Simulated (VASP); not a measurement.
# GaN in VASP: notebook

GaN is run at these levels: PBE; tasks: single point.

All numbers are computed with VASP 6.6.1; they aren't measurements. Logs are shortened: lines on timing, memory, paths and dates and some standing lists are left out, and cuts for length are marked.

## Step 1: The cell of the first run

The cell holds a slab with vacuum, 2 atoms: a = 3.157 Å, b = 3.157 Å, c = 28.000 Å, α = 90.00°, β = 90.00°, γ = 120.00°.

## Step 2: Single point, PBE

INCAR reads:

```
PREC = Accurate ; ENCUT = 520
EDIFF = 1E-6 ; ISMEAR = 0
SIGMA = 0.02 ; LREAL = F
LASPH = T ; NELM = 120
ALGO = Normal ; ISIF = 2
LWAVE = F ; LCHARG = F
LDIPOL = T ; IDIPOL = 3
DIPOL = 0.5 0.5 0.500 ; GGA = PE
NBANDS = 16 ; GGA_COMPAT = F
NELMDL = -8
```

KPOINTS reads:

```
Automatic mesh
0
Gamma
  12 12 1
```

POSCAR reads:

```
GaN
1.0
    3.1570000000      0.0000000000      0.0000000000
   -1.5785000000      2.7340421998      0.0000000000
    0.0000000000      0.0000000000     28.0000000000
Ga N
1 1
Direct
    0.3333333333      0.6666666667      0.5076607143
    0.6666666667      0.3333333333      0.4923392857
```

Potentials or basis: VASP PAW PBE potentials, release 64 (Ga_d, N).

On the command line:

```bash
cat potpaw_PBE.64/Ga_d/POTCAR potpaw_PBE.64/N/POTCAR > POTCAR
mpirun -np 1 vasp_std > vasp.out
```

OUTCAR:

```text
PREC = Accurate
   ENCUT = 520
   EDIFF = 1E-6
   ISMEAR = 0
   LREAL = F
   LASPH = T
   NELM = 120
   ISIF = 2
   GGA = PE
   NELMDL = -8

 ion  position               nearest neighbor table
   1  0.333  0.667  0.508-   2 1.87   2 1.87   2 1.87
   2  0.667  0.333  0.492-   1 1.87   1 1.87   1 1.87

  LATTYP: Found a hexagonal cell.
 ALAT       =     3.1570000000
 C/A-ratio  =     8.8691796009

  Lattice vectors:

 A1 = (   3.1570000000,   0.0000000000,   0.0000000000)
 A2 = (  -1.5785000000,   2.7340421998,   0.0000000000)
 A3 = (   0.0000000000,   0.0000000000,  28.0000000000)

Analysis of symmetry for initial positions (statically):
=====================================================================
 Subroutine PRICEL returns:
 Original cell was already a primitive cell.

 Routine SETGRP: Setting up the symmetry group for a
 hexagonal supercell.

 Subroutine GETGRP returns: Found  6 space group operations
 (whereof  6 operations were pure point group operations)
 out of a pool of 24 trial point group operations.

The static configuration has the point symmetry C_3v.

Analysis of symmetry for dynamics (positions and initial velocities):
=====================================================================
 Subroutine PRICEL returns:
 Original cell was already a primitive cell.

 Routine SETGRP: Setting up the symmetry group for a
 hexagonal supercell.

 Subroutine GETGRP returns: Found  6 space group operations
 (whereof  6 operations were pure point group operations)
 out of a pool of 24 trial point group operations.

The dynamic configuration has the point symmetry C_3v.

 Subroutine INISYM returns: Found  6 space group operations
 (whereof  6 operations are pure point group operations),
 and found     1 'primitive' translations

----------------------------------------------------------------------------------------

                                     Primitive cell

  volume of cell :     241.6784

  direct lattice vectors                    reciprocal lattice vectors
     3.157000000  0.000000000  0.000000000     0.316756414  0.182879401  0.000000000
    -1.578500000  2.734042200  0.000000000     0.000000000  0.365758802  0.000000000
     0.000000000  0.000000000 28.000000000     0.000000000  0.000000000  0.035714286

  length of vectors
     3.157000000  3.157000000 28.000000000     0.365758802  0.365758802  0.035714286

  position of ions in fractional coordinates (direct lattice)
     0.333333333  0.666666667  0.507660714
     0.666666667  0.333333333  0.492339286

  ion indices of the primitive-cell ions
   primitive index   ion index
                 1           1
                 2           2

----------------------------------------------------------------------------------------

 KPOINTS: Automatic mesh

Automatic generation of k-mesh.
 Grid dimensions read from file:
 generate k-points for:   12   12    1

 Generating k-lattice:

  Cartesian coordinates                     Fractional coordinates (reciprocal lattice)
     0.026396368  0.015239950  0.000000000     0.083333333  0.000000000  0.000000000
     0.000000000  0.030479900  0.000000000     0.000000000  0.083333333  0.000000000
     0.000000000  0.000000000  0.035714286     0.000000000  0.000000000  1.000000000

  Length of vectors
     0.030479900  0.030479900  0.035714286

  Shift w.r.t. Gamma in fractional coordinates (k-lattice)
     0.000000000  0.000000000  0.000000000

 Subroutine IBZKPT returns following result:
 ===========================================

 Found     19 irreducible k-points:

 Following reciprocal coordinates:
            Coordinates               Weight
  0.000000  0.000000  0.000000      1.000000
  0.083333  0.000000  0.000000      6.000000
  0.166667 -0.000000  0.000000      6.000000
  0.250000  0.000000  0.000000      6.000000
  0.333333  0.000000  0.000000      6.000000
  0.416667 -0.000000  0.000000      6.000000
[... 11 lines left out ...]
  0.333333  0.250000  0.000000     12.000000
  0.333333  0.333333  0.000000      2.000000
   k-points           NKPTS =     19   k-points in BZ     NKDIM =     19   number of bands    NBANDS=     16
   number of dos      NEDOS =    301   number of ions     NIONS =      2
   total plane-waves  NPLWV = 120960
   dimension x,y,z NGX =    24 NGY =   24 NGZ =  210
   dimension x,y,z NGXF=    48 NGYF=   48 NGZF=  420
   ions per type =               1   1
   NGX,Y,Z   is equivalent  to a cutoff of  12.64, 12.64, 12.47 a.u.
   NGXF,Y,Z  is equivalent  to a cutoff of  25.28, 25.28, 24.94 a.u.
 SYSTEM =  unknown system
   PREC   = accura    normal or accurate (medium, high low for compatibility)
   ISTART =      0    job   : 0-new  1-cont  2-samecut
   ICHARG =      2    charge: 1-file 2-atom 10-const
   ISPIN  =      1    spin polarized calculation?
   LNONCOLLINEAR =      F non collinear calculations
   LSORBIT =      F    spin-orbit coupling
   LASPH  =      T    aspherical Exc in radial PAW
   ENCUT  =  520.0 eV  38.22 Ry    6.18 a.u.   5.87  5.87 52.06*2*pi/ulx,y,z
   NELM   =    120;   NELMIN=  2; NELMDL= -8     # of ELM steps
   EDIFF  = 0.1E-05   stopping-criterion for ELM
   LREAL  =      F    real-space projection
   EDIFFG = 0.1E-04   stopping-criterion for IOM
   NSW    =      0    number of steps for IOM
   IBRION =     -1    ionic relax: 0-MD 1-quasi-New 2-CG
   NFREE  =      0    steps in history (QN), initial steepest desc. (CG)
   ISIF   =      2    stress and relaxation
   ISYM   =      2    0-nonsym 1-usesym 2-fastsym
   POTIM  = 0.5000    time-step for ionic-motion
   TEBEG  =    0.0;   TEEND  =   0.0 temperature during run
   PSTRESS=    0.0 pullay stress
   NELECT =      18.0000    total number of electrons
   NUPDOWN=      -1.0000    fix difference up-down
   EMIN   =  10.00;   EMAX   =-10.00  energy-range for DOS
   EFERMI =   0.00;   METHOD = LEGACY
   ISMEAR =     0;   SIGMA  =   0.02  broadening in eV -4-tet -1-fermi 0-gaus
   EFERMI_NEDOS =   21; number of points for ismear=-14 and -15
   IALGO  =     38    algorithm
   IMIX   =      4    mixing-type and parameters
     AMIX     =   0.40;   BMIX     =  1.00
     AMIX_MAG =   1.60;   BMIX_MAG =  1.00
  volume/ion in A,a.u.               =     120.84       815.46
  Fermi-wavevector in a.u.,A,eV,Ry     =   0.688789  1.301623  6.455022  0.474431
  Thomas-Fermi vector in A             =   1.769690
   LORBIT       =      0    0 simple, 1 ext, 2 COOP (PROOUT), +10 PAW based schemes
   GGA     = PE    functional components
   LHFCALC =     F    Hartree Fock is set to
   AEXX    =    0.0000 exact exchange contribution
   IVDW    =     0    specifies the selected vdW correction
   LEPSILON=     F    determine dielectric tensor
   LRPA    =     F    only Hartree local field effects (RPA)
 non-spin polarized calculation
 Gauss-broadening in eV      SIGMA  =   0.02
  energy-cutoff  :      520.00
  volume of cell :      241.68
 maximum number of plane-waves:      6540
 NGX is ok and might be reduce to    24
   NGX = 11   NGY = 11   NGZ =105

 number of electron      18.0000008 magnetization

 dipolmoment           0.000000      0.000000     -0.111992 electrons x Angstroem

 Free energy of the ion-electron system (eV)
  ---------------------------------------------------
  ext. energy  EPLUGINS =         0.00000000
  ---------------------------------------------------
  free energy    TOTEN  =       -11.10287202 eV

  energy without entropy =      -11.10287202  energy(sigma->0) =      -11.10287202

 E-fermi :  -4.3557     XC(G=0):  -1.6388

 val. band max:       -4.4552286680   @ k =   0.0000   0.0000   0.0000
 cond. band min:      -2.5641348230   @ k =   0.0000   0.0000   0.0000
 fundamental gap:      1.8910938450
 Fermi energy:        -4.3556984165

 k-point     1 :       0.0000    0.0000    0.0000
  band No.  band energies     occupation
      1     -19.5812      2.00000
      2     -17.7435      2.00000
      3     -17.7435      2.00000
      4     -17.5015      2.00000
      5     -17.5015      2.00000
      6     -17.0177      2.00000
[... 8 lines left out ...]
     15       2.0657      0.00000
     16       2.4155      0.00000

 k-point     2 :       0.0833    0.0000    0.0000
  band No.  band energies     occupation
      1     -19.5308      2.00000
      2     -17.7483      2.00000
      3     -17.7288      2.00000
      4     -17.5091      2.00000
      5     -17.4997      2.00000
      6     -16.9731      2.00000
[... 8 lines left out ...]
     15       2.2330      0.00000
     16       2.5406      0.00000

 k-point     3 :       0.1667   -0.0000    0.0000
  band No.  band energies     occupation
      1     -19.4005      2.00000
      2     -17.7525      2.00000
      3     -17.6911      2.00000
      4     -17.5289      2.00000
      5     -17.4916      2.00000
      6     -16.8344      2.00000
[... 8 lines left out ...]
     15       2.6995      0.00000
     16       2.9110      0.00000

 k-point     4 :       0.2500    0.0000    0.0000
  band No.  band energies     occupation
      1     -19.2457      2.00000
      2     -17.7408      2.00000
      3     -17.6493      2.00000
      4     -17.5524      2.00000
      5     -17.4690      2.00000
      6     -16.5854      2.00000
[... 8 lines left out ...]
     15       3.3145      0.00000
     16       3.4767      0.00000

 k-point     5 :       0.3333    0.0000    0.0000
  band No.  band energies     occupation
      1     -19.1249      2.00000
      2     -17.7178      2.00000
      3     -17.6231      2.00000
      4     -17.5680      2.00000
      5     -17.4288      2.00000
      6     -16.2234      2.00000
[... 8 lines left out ...]
     15       3.9153      0.00000
     16       4.3079      0.00000

 k-point     6 :       0.4167   -0.0000    0.0000
  band No.  band energies     occupation
      1     -19.0598      2.00000
      2     -17.7034      2.00000
      3     -17.6128      2.00000
      4     -17.5693      2.00000
      5     -17.3891      2.00000
      6     -15.8385      2.00000
[... 8 lines left out ...]
     15       4.7527      0.00000
     16       5.1879      0.00000

 k-point     7 :       0.5000    0.0000    0.0000
  band No.  band energies     occupation
      1     -19.0408      2.00000
      2     -17.7003      2.00000
      3     -17.6104      2.00000
      4     -17.5667      2.00000
      5     -17.3729      2.00000
      6     -15.6577      2.00000
[... 8 lines left out ...]
     15       5.1083      0.00000
     16       5.4494      0.00000

 k-point     8 :       0.0833    0.0833    0.0000
  band No.  band energies     occupation
      1     -19.4404      2.00000
      2     -17.7538      2.00000
      3     -17.7017      2.00000
      4     -17.5223      2.00000
      5     -17.4953      2.00000
      6     -16.8812      2.00000
[... 8 lines left out ...]
     15       2.5552      0.00000
     16       2.7907      0.00000

 k-point     9 :       0.1667    0.0833    0.0000
  band No.  band energies     occupation
      1     -19.2981      2.00000
      2     -17.7509      2.00000
      3     -17.6621      2.00000
      4     -17.5428      2.00000
      5     -17.4807      2.00000
      6     -16.6849      2.00000
[... 8 lines left out ...]
     15       3.1352      0.00000
     16       3.2843      0.00000
[... 77 lines left out ...]
 k-point    14 :       0.2500    0.1667    0.0000
  band No.  band energies     occupation
      1     -19.0798      2.00000
      2     -17.7168      2.00000
      3     -17.6313      2.00000
      4     -17.5678      2.00000
      5     -17.4278      2.00000
      6     -16.0364      2.00000
[... 8 lines left out ...]
     15       4.0160      0.00000
     16       4.7614      0.00000

 k-point    15 :       0.3333    0.1667    0.0000
  band No.  band energies     occupation
      1     -19.0249      2.00000
      2     -17.6940      2.00000
      3     -17.6334      2.00000
      4     -17.5705      2.00000
      5     -17.4062      2.00000
      6     -15.6565      2.00000
[... 8 lines left out ...]
     15       4.9630      0.00000
     16       5.6132      0.00000

 k-point    16 :       0.4167    0.1667    0.0000
  band No.  band energies     occupation
      1     -19.0081      2.00000
      2     -17.6854      2.00000
      3     -17.6352      2.00000
      4     -17.5695      2.00000
      5     -17.3988      2.00000
      6     -15.4850      2.00000
[... 8 lines left out ...]
     15       5.4701      0.00000
     16       5.6752      0.00000

 k-point    17 :       0.2500    0.2500    0.0000
  band No.  band energies     occupation
      1     -19.0194      2.00000
      2     -17.6951      2.00000
      3     -17.6365      2.00000
      4     -17.5743      2.00000
      5     -17.4161      2.00000
      6     -15.6562      2.00000
[... 8 lines left out ...]
     15       4.8552      0.00000
     16       5.6862      0.00000

 k-point    18 :       0.3333    0.2500    0.0000
  band No.  band energies     occupation
      1     -18.9894      2.00000
      2     -17.6758      2.00000
      3     -17.6429      2.00000
      4     -17.5776      2.00000
      5     -17.4141      2.00000
      6     -15.3832      2.00000
[... 8 lines left out ...]
     15       5.5251      0.00000
     16       6.2649      0.00000

 k-point    19 :       0.3333    0.3333    0.0000
  band No.  band energies     occupation
      1     -18.9765      2.00000
      2     -17.6662      2.00000
      3     -17.6460      2.00000
      4     -17.5826      2.00000
      5     -17.4197      2.00000
      6     -15.2735      2.00000
[... 8 lines left out ...]
     15       6.3969      0.00000
     16       6.5982      0.00000

------------------------ aborting loop because EDIFF is reached ----------------------------------------

 vacuum level on the upper side and lower side of the slab       (xc-potential included)        -1.160         1.143

  FORCE on cell =-STRESS in cart. coord.  units (eV):
  Direction    XX          YY          ZZ          XY          YZ          ZX
  --------------------------------------------------------------------------------------
  -------------------------------------------------------------------------------------
  Total        0.9508203      0.9508203     -0.7017934     -0.0000000      0.0000000     -0.0000000
  in kB        6.3033466      6.3033466     -4.6524538     -0.0000000      0.0000000     -0.0000000
  external PRESSURE =       2.6514131 kB  Pullay stress =       0.0000000 kB

 VOLUME and BASIS-vectors are now :
 -----------------------------------------------------------------------------
  energy-cutoff  :      520.00
  volume of cell :      241.68
      direct lattice vectors                 reciprocal lattice vectors
     3.157000000  0.000000000  0.000000000     0.316756414  0.182879401  0.000000000
    -1.578500000  2.734042200  0.000000000     0.000000000  0.365758802  0.000000000
     0.000000000  0.000000000 28.000000000     0.000000000  0.000000000  0.035714286

 POSITION                                       TOTAL-FORCE (eV/Angst)
 -----------------------------------------------------------------------------------
     -0.00000      1.82269     14.21450         0.000000     -0.000000     -1.619838
      1.57850      0.91135     13.78550        -0.000000      0.000000      1.619838
 -----------------------------------------------------------------------------------
    total drift:                                0.000000     -0.000001      0.000551

  FREE ENERGIE OF THE ION-ELECTRON SYSTEM (eV)
  ---------------------------------------------------
  free  energy   TOTEN  =       -11.1028720219 eV

  energy  without entropy=      -11.1028720219  energy(sigma->0) =      -11.10287202

 vacuum level on the upper side and lower side of the slab        -0.207         2.141
```

It took 4.7 min on 1 thread of Intel Xeon 8481C, shared host; peak memory 0.34 GiB.

Results:

```yaml
Free_energy: -11.1029 eV
Largest_force: 1.620 eV/Å
Band_gap_on_the_k_mesh: 1.89 eV
```

Forces in eV/Å, atoms in the order of the input:
```
Ga   0.000  0.000 -1.620
N    0.000  0.000  1.620
```

Levels at points of the mesh, in eV from the valence-band top:
```csv
k point,band 7,band 8,band 9,band 10,band 11,band 12
"(0.00, 0.00, 0.00)",-3.08,0.00,0.00,1.89,4.08,4.56
"(0.50, 0.00, 0.00)",-5.90,-1.67,-0.59,3.43,5.56,8.20
```

## Step 3: Single point, PBE

This run uses another cell than the first one.

INCAR reads:

```
SYSTEM = GaN
  ALGO = Normal
  DIPOL = 0.5 0.5 0.500
  EDIFF = 1E-6
  ENCUT = 520
  GGA = PE
  GGA_COMPAT = .FALSE.
  IDIPOL = 3
  ISIF = 2
  ISMEAR = 0
  LASPH = .TRUE.
  LCHARG = .TRUE.
  LDIPOL = .TRUE.
  LELF = .TRUE.
  LREAL = .FALSE.
  LVACPOTAV = .TRUE.
  LVHAR = .TRUE.
  LWAVE = .FALSE.
  NBANDS = 16
  NELM = 120
  NELMDL = -8
  PREC = Accurate
  SIGMA = 0.02
```

KPOINTS reads:

```
k-points
0
G
  12 12 1
  0 0 0
```

POSCAR reads:

```
GaN
1.0
    3.0950000000      0.0000000000      0.0000000000
   -1.5475000000      2.6803486247      0.0000000000
    0.0000000000      0.0000000000     28.0000000000
Ga N
1 1
Direct
    0.3333333333      0.6666666667      0.5051071429
    0.6666666667      0.3333333333      0.4948928571
```

Potentials or basis: VASP PAW PBE potentials, release 64 (Ga_d, N).

On the command line:

```bash
cat potpaw_PBE.64/Ga_d/POTCAR potpaw_PBE.64/N/POTCAR > POTCAR
mpirun -np 1 vasp_std > vasp.out
```

Run time: 2.2 min. Hardware: 1 thread of Intel Xeon 8481C, shared host; peak memory 0.34 GiB.

It converged, with:

```
Free energy            : -11.1841 eV
Largest force          : 0.835 eV/Å
Band gap on the k mesh : 2.27 eV
```

Forces on the atoms (eV/Å):
```
Ga   0.000  0.000 -0.835
N    0.000  0.000  0.835
```

Levels at points of the mesh, in eV from the valence-band top:
| k point | band 7 | band 8 | band 9 | band 10 | band 11 | band 12 |
| --- | --- | --- | --- | --- | --- | --- |
| (0.00, 0.00, 0.00) | -3.12 | 0.00 | 0.00 | 2.27 | 4.31 | 4.73 |
| (0.50, 0.00, 0.00) | -6.25 | -1.95 | -0.55 | 4.12 | 5.99 | 8.56 |

## Step 4: Single point, PBE

This run uses another cell than the first one.

INCAR reads:

```
SYSTEM = GaN
PREC = Accurate
ENCUT = 520
EDIFF = 1E-6
ISMEAR = 0
SIGMA = 0.02
LREAL = .False.
LASPH = .True.
NELM = 120
ALGO = Normal
ISIF = 2
LWAVE = .False.
LCHARG = .True.
LDIPOL = .True.
IDIPOL = 3
DIPOL = 0.5 0.5 0.500
GGA = PE
LELF = .True.
LVHAR = .True.
LVACPOTAV = .True.
NBANDS = 16
GGA_COMPAT = .False.
NELMDL = -8
```

KPOINTS reads:

```
regular mesh
0
Gamma
  12 12 1
  0 0 0
```

POSCAR reads:

```
GaN
1.0
    3.2190000000      0.0000000000      0.0000000000
   -1.6095000000      2.7877357748      0.0000000000
    0.0000000000      0.0000000000     28.0000000000
Ga N
1 1
Direct
    0.3333333333      0.6666666667      0.5076607143
    0.6666666667      0.3333333333      0.4923392857
```

On the command line:

```bash
cat potpaw_PBE.64/Ga_d/POTCAR potpaw_PBE.64/N/POTCAR > POTCAR
mpirun -np 1 vasp_std > vasp.out
```

Run time: 3.3 min. Hardware: 1 thread of Intel Xeon 8481C, shared host; peak memory 0.36 GiB.

Results (log left out):

- Free energy: -11.1045 eV
- Largest force: 1.736 eV/Å
- Band gap on the k mesh: 1.88 eV

Forces on the atoms (eV/Å):
```
Ga   0.000  0.000 -1.736
N    0.000  0.000  1.736
```

Levels at points of the mesh, in eV from the valence-band top:
```
           k point  band 6  band 7  band 8  band 9  band 10  band 11  band 12  band 13
(0.00, 0.00, 0.00)  -12.51   -2.80    0.00    0.00     1.88     4.16     4.74     5.47
(0.50, 0.00, 0.00)  -11.18   -5.64   -1.54   -0.43     3.43     5.43     8.12     9.01
```

## Step 5: Overview

```tsv
cell	gap on the mesh (eV)	largest force (eV/Å)
a = 3.157, b = 3.157, c = 28.000 Å, angles 90.0, 90.0, 120.0°, 2 atoms, atomic positions A	1.89	1.62
a = 3.095, b = 3.095, c = 28.000 Å, angles 90.0, 90.0, 120.0°, 2 atoms, atomic positions B	2.27	0.83
a = 3.219, b = 3.219, c = 28.000 Å, angles 90.0, 90.0, 120.0°, 2 atoms, atomic positions A	1.88	1.74
```

Alike in all rows: task single point; level PBE; potentials or basis VASP PAW PBE potentials, release 64 (Ga_d, N); no spin polarisation; k mesh 12 × 12 × 1; cutoff (eV) 520; smearing gaussian 0.02 eV.

Absolute energies hang on the potentials; compare differences alone.
